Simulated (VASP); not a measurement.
# Li in VASP: notebook

Runs on Li. Level: LDA. Tasks: single point, relaxation of cell and atoms.

Everything below comes from runs of VASP 6.6.1. Logs are shortened: lines on timing, memory, paths and dates and some standing lists are left out, and cuts for length are marked.

**1. The cell of the first run**

The structure is trigonal, space group R-3m (No. 166). The conventional cell has a = 2.744 Å, b = 2.744 Å, c = 6.815 Å, α = 90.00°, β = 90.00°, γ = 120.00°. Within 3.6 Å of Li (site symmetry -3m) lie 12 Li at 2.74 to 2.77 Å.

This isn't the form of Li at room conditions, which is bcc.

**2. Single point, LDA**

INCAR

```
SYSTEM = Li
PREC = Accurate
ENCUT = 520
EDIFF = 1E-6
ISMEAR = -1
SIGMA = 0.08
LREAL = .False.
LASPH = .True.
NELM = 80
ALGO = Normal
ISIF = 2
LWAVE = .False.
LCHARG = .True.
LELF = .True.
LVHAR = .True.
NBANDS = 10
```

KPOINTS

```
regular mesh
0
Gamma
  13 13 13
  0 0 0
```

POSCAR

```
Li
1.0
    1.3719014828     -0.7920676904      4.5430304277
    0.0000000000      1.5841353808      4.5430304277
   -1.3719014828     -0.7920676904      4.5430304277
Li
2
Direct
    0.2499971103      0.2499971103      0.2499971103
   -0.2499971103     -0.2499971103     -0.2499971103
```

Potentials or basis: VASP PAW LDA potentials, release 64 (Li_sv).

The run is started by

```
> cat potpaw_LDA.64/Li_sv/POTCAR > POTCAR
> mpirun -np 1 vasp_std > vasp.out
```

OUTCAR:

```text
SYSTEM = Li
   PREC = Accurate
   ENCUT = 520
   EDIFF = 1E-6
   ISMEAR = -1
   LREAL = .False.
   LASPH = .True.
   NELM = 80
   ISIF = 2

 ion  position               nearest neighbor table
   1  0.250  0.250  0.250-
   2  0.750  0.750  0.750-

  LATTYP: Found a trigonal (rhomboedric) cell.
 ALAT       =     4.8113002787
 COS(alpha) =     0.8373886252

  Lattice vectors:

 A1 = (   1.3719014828,  -0.7920676904,   4.5430304277)
 A2 = (   0.0000000000,   1.5841353808,   4.5430304277)
 A3 = (  -1.3719014828,  -0.7920676904,   4.5430304277)

Analysis of symmetry for initial positions (statically):
=====================================================================
 Subroutine PRICEL returns:
 Original cell was already a primitive cell.

 Routine SETGRP: Setting up the symmetry group for a
 trigonal (rhombohedral) supercell.

 Subroutine GETGRP returns: Found 12 space group operations
 (whereof 12 operations were pure point group operations)
 out of a pool of 12 trial point group operations.

The static configuration has the point symmetry D_3d.

Analysis of symmetry for dynamics (positions and initial velocities):
=====================================================================
 Subroutine PRICEL returns:
 Original cell was already a primitive cell.

 Routine SETGRP: Setting up the symmetry group for a
 trigonal (rhombohedral) supercell.

 Subroutine GETGRP returns: Found 12 space group operations
 (whereof 12 operations were pure point group operations)
 out of a pool of 12 trial point group operations.

The dynamic configuration has the point symmetry D_3d.

 Subroutine INISYM returns: Found 12 space group operations
 (whereof 12 operations are pure point group operations),
 and found     1 'primitive' translations

----------------------------------------------------------------------------------------

                                     Primitive cell

  volume of cell :      29.6198

  direct lattice vectors                    reciprocal lattice vectors
     1.371901483 -0.792067690  4.543030428     0.364457657 -0.210419726  0.073372463
     0.000000000  1.584135381  4.543030428     0.000000000  0.420839453  0.073372463
    -1.371901483 -0.792067690  4.543030428    -0.364457657 -0.210419726  0.073372463

  length of vectors
     4.811300279  4.811300279  4.811300279     0.427187738  0.427187738  0.427187738

  position of ions in fractional coordinates (direct lattice)
     0.249997110  0.249997110  0.249997110
     0.750002890  0.750002890  0.750002890

  ion indices of the primitive-cell ions
   primitive index   ion index
                 1           1
                 2           2

----------------------------------------------------------------------------------------

 KPOINTS: regular mesh

Automatic generation of k-mesh.
 Grid dimensions read from file:
 generate k-points for:   13   13   13

 Generating k-lattice:

  Cartesian coordinates                     Fractional coordinates (reciprocal lattice)
     0.028035204 -0.016186133  0.005644036     0.076923077  0.000000000 -0.000000000
     0.000000000  0.032372266  0.005644036     0.000000000  0.076923077  0.000000000
    -0.028035204 -0.016186133  0.005644036    -0.000000000  0.000000000  0.076923077

  Length of vectors
     0.032860595  0.032860595  0.032860595

  Shift w.r.t. Gamma in fractional coordinates (k-lattice)
     0.000000000  0.000000000  0.000000000

 Subroutine IBZKPT returns following result:
 ===========================================

 Found    231 irreducible k-points:

 Following reciprocal coordinates:
            Coordinates               Weight
  0.000000  0.000000  0.000000      1.000000
  0.076923  0.000000  0.000000      6.000000
  0.153846  0.000000  0.000000      6.000000
  0.230769  0.000000  0.000000      6.000000
  0.307692  0.000000  0.000000      6.000000
  0.384615  0.000000 -0.000000      6.000000
[... 16 lines left out ...]
  0.384615  0.153846  0.000000     12.000000
  0.461538  0.153846  0.000000     12.000000
 [... further k-points ...]
   k-points           NKPTS =    231   k-points in BZ     NKDIM =    231   number of bands    NBANDS=     10
   number of dos      NEDOS =    301   number of ions     NIONS =      2
   total plane-waves  NPLWV =  46656
   dimension x,y,z NGX =    36 NGY =   36 NGZ =   36
   dimension x,y,z NGXF=    72 NGYF=   72 NGZF=   72
   ions per type =               2
   NGX,Y,Z   is equivalent  to a cutoff of  12.44, 12.44, 12.44 a.u.
   NGXF,Y,Z  is equivalent  to a cutoff of  24.88, 24.88, 24.88 a.u.
 SYSTEM =  Li
   PREC   = accura    normal or accurate (medium, high low for compatibility)
   ISTART =      0    job   : 0-new  1-cont  2-samecut
   ICHARG =      2    charge: 1-file 2-atom 10-const
   ISPIN  =      1    spin polarized calculation?
   LNONCOLLINEAR =      F non collinear calculations
   LSORBIT =      F    spin-orbit coupling
   LASPH  =      T    aspherical Exc in radial PAW
   ENCUT  =  520.0 eV  38.22 Ry    6.18 a.u.   8.95  8.95  8.95*2*pi/ulx,y,z
   NELM   =     80;   NELMIN=  2; NELMDL= -5     # of ELM steps
   EDIFF  = 0.1E-05   stopping-criterion for ELM
   LREAL  =      F    real-space projection
   EDIFFG = 0.1E-04   stopping-criterion for IOM
   NSW    =      0    number of steps for IOM
   IBRION =     -1    ionic relax: 0-MD 1-quasi-New 2-CG
   NFREE  =      0    steps in history (QN), initial steepest desc. (CG)
   ISIF   =      2    stress and relaxation
   ISYM   =      2    0-nonsym 1-usesym 2-fastsym
   POTIM  = 0.5000    time-step for ionic-motion
   TEBEG  =    0.0;   TEEND  =   0.0 temperature during run
   PSTRESS=    0.0 pullay stress
   NELECT =       6.0000    total number of electrons
   NUPDOWN=      -1.0000    fix difference up-down
   EMIN   =  10.00;   EMAX   =-10.00  energy-range for DOS
   EFERMI =   0.00;   METHOD = LEGACY
   ISMEAR =    -1;   SIGMA  =   0.08  broadening in eV -4-tet -1-fermi 0-gaus
   EFERMI_NEDOS =   21; number of points for ismear=-14 and -15
   IALGO  =     38    algorithm
   IMIX   =      4    mixing-type and parameters
     AMIX     =   0.40;   BMIX     =  1.00
     AMIX_MAG =   1.60;   BMIX_MAG =  1.00
  volume/ion in A,a.u.               =      14.81        99.94
  Fermi-wavevector in a.u.,A,eV,Ry     =   0.961460  1.816896 12.577297  0.924405
  Thomas-Fermi vector in A             =   2.090834
   LORBIT       =      0    0 simple, 1 ext, 2 COOP (PROOUT), +10 PAW based schemes
   GGA     = CA    functional components
   LHFCALC =     F    Hartree Fock is set to
   AEXX    =    0.0000 exact exchange contribution
   IVDW    =     0    specifies the selected vdW correction
   LEPSILON=     F    determine dielectric tensor
   LRPA    =     F    only Hartree local field effects (RPA)
 non-spin polarized calculation
  energy-cutoff  :      520.00
  volume of cell :       29.62
 maximum number of plane-waves:       808
   NGX = 17   NGY = 17   NGZ = 17

 number of electron       6.0000007 magnetization

 Free energy of the ion-electron system (eV)
  ---------------------------------------------------
  ext. energy  EPLUGINS =         0.00000000
  ---------------------------------------------------
  free energy    TOTEN  =        -3.97920571 eV

  energy without entropy =       -3.95820152  energy(sigma->0) =       -3.96870362

 E-fermi :   1.6262     XC(G=0):  -7.9860

 val. band max:        1.6069262993   @ k =   0.4615   0.0000   0.0000
 cond. band min:       1.6280170348   @ k =  -0.2308   0.3077   0.0769
 fundamental gap:      0.0210907354
 Fermi energy:         1.6262189398

 k-point     1 :       0.0000    0.0000    0.0000
  band No.  band energies     occupation
      1     -43.5436      2.00000
      2     -43.4805      2.00000
      3      -2.2131      2.00000
      4       1.3270      1.95359
      5       5.6790      0.00000
      6      17.2714      0.00000
      7      17.2714      0.00000
      8      18.9546      0.00000
      9      19.3469      0.00000
     10      19.3469      0.00000

 k-point     2 :       0.0769    0.0000    0.0000
  band No.  band energies     occupation
      1     -43.5400      2.00000
      2     -43.4789      2.00000
      3      -2.1090      2.00000
      4       1.4656      1.76312
      5       5.7071      0.00000
      6      16.3908      0.00000
      7      16.7622      0.00000
      8      18.1763      0.00000
      9      18.6456      0.00000
     10      19.1180      0.00000

 k-point     3 :       0.1538    0.0000    0.0000
  band No.  band energies     occupation
      1     -43.5299      2.00000
      2     -43.4745      2.00000
      3      -1.7958      2.00000
      4       1.8751      0.08535
      5       5.7803      0.00000
      6      14.2359      0.00000
      7      15.7913      0.00000
      8      16.0356      0.00000
      9      17.3433      0.00000
     10      19.1421      0.00000

 k-point     4 :       0.2308    0.0000    0.0000
  band No.  band energies     occupation
      1     -43.5154      2.00000
      2     -43.4688      2.00000
      3      -1.2686      2.00000
      4       2.5315      0.00002
      5       5.8257      0.00000
      6      12.0717      0.00000
      7      13.7075      0.00000
      8      14.8794      0.00000
      9      16.0883      0.00000
     10      18.9077      0.00000
[... 222 lines left out ...]
 k-point    22 :       0.3077    0.1538    0.0000
  band No.  band energies     occupation
      1     -43.5065      2.00000
      2     -43.4674      2.00000
      3      -0.8767      2.00000
      4       2.4566      0.00006
      5       6.6753      0.00000
      6      10.9616      0.00000
      7      12.2660      0.00000
      8      14.3205      0.00000
      9      14.9781      0.00000
     10      18.5395      0.00000

 k-point    23 :       0.3846    0.1538    0.0000
  band No.  band energies     occupation
      1     -43.4916      2.00000
      2     -43.4632      2.00000
      3      -0.0980      2.00000
      4       3.1005      0.00000
      5       6.6380      0.00000
      6       9.6028      0.00000
      7      10.8370      0.00000
      8      13.4038      0.00000
      9      13.9820      0.00000
     10      16.8326      0.00000

 k-point    24 :       0.4615    0.1538    0.0000
  band No.  band energies     occupation
      1     -43.4776      2.00000
      2     -43.4614      2.00000
      3       0.9133      1.99973
      4       3.6035      0.00000
      5       5.9189      0.00000
      6       9.4279      0.00000
      7       9.7483      0.00000
      8      11.8843      0.00000
      9      13.8566      0.00000
     10      15.0446      0.00000

 [... further k-points ...]

------------------------ aborting loop because EDIFF is reached ----------------------------------------

  FORCE on cell =-STRESS in cart. coord.  units (eV):
  Direction    XX          YY          ZZ          XY          YZ          ZX
  --------------------------------------------------------------------------------------
  -------------------------------------------------------------------------------------
  Total        1.0062743      1.0062743      1.0047818     -0.0000000      0.0000000      0.0000000
  in kB       54.4308179     54.4308179     54.3500848     -0.0000000      0.0000000      0.0000000
  external PRESSURE =      54.4039069 kB  Pullay stress =       0.0000000 kB

 VOLUME and BASIS-vectors are now :
 -----------------------------------------------------------------------------
  energy-cutoff  :      520.00
  volume of cell :       29.62
      direct lattice vectors                 reciprocal lattice vectors
     1.371901483 -0.792067690  4.543030428     0.364457657 -0.210419726  0.073372463
     0.000000000  1.584135381  4.543030428     0.000000000  0.420839453  0.073372463
    -1.371901483 -0.792067690  4.543030428    -0.364457657 -0.210419726  0.073372463

 POSITION                                       TOTAL-FORCE (eV/Angst)
 -----------------------------------------------------------------------------------
      0.00000      0.00000      3.40723         0.000000      0.000000      0.000204
      0.00000      0.00000     10.22186         0.000000      0.000000     -0.000204
 -----------------------------------------------------------------------------------
    total drift:                                0.000000     -0.000000      0.000000

  FREE ENERGIE OF THE ION-ELECTRON SYSTEM (eV)
  ---------------------------------------------------
  free  energy   TOTEN  =        -3.9792057104 eV

  energy  without entropy=       -3.9582015197  energy(sigma->0) =       -3.96870362
```

Run time: 42 s. Hardware: 1 thread of Intel Xeon 6975P-C (Granite Rapids), shared host; peak memory 0.19 GiB.

Results:

```
Free energy            : -3.9792 eV
Band gap on the k mesh : zero (bands 3 and 4 overlap by 4.28 eV)
```

Caveat: the cutoff is under 1.25 times the usual one of these potentials, so pressure, stress and relaxed cells hold a basis-set (Pulay) error.

[end of part 1 of 2]

The gap in the log of VASP goes by the Fermi energy; the results here count the filled bands.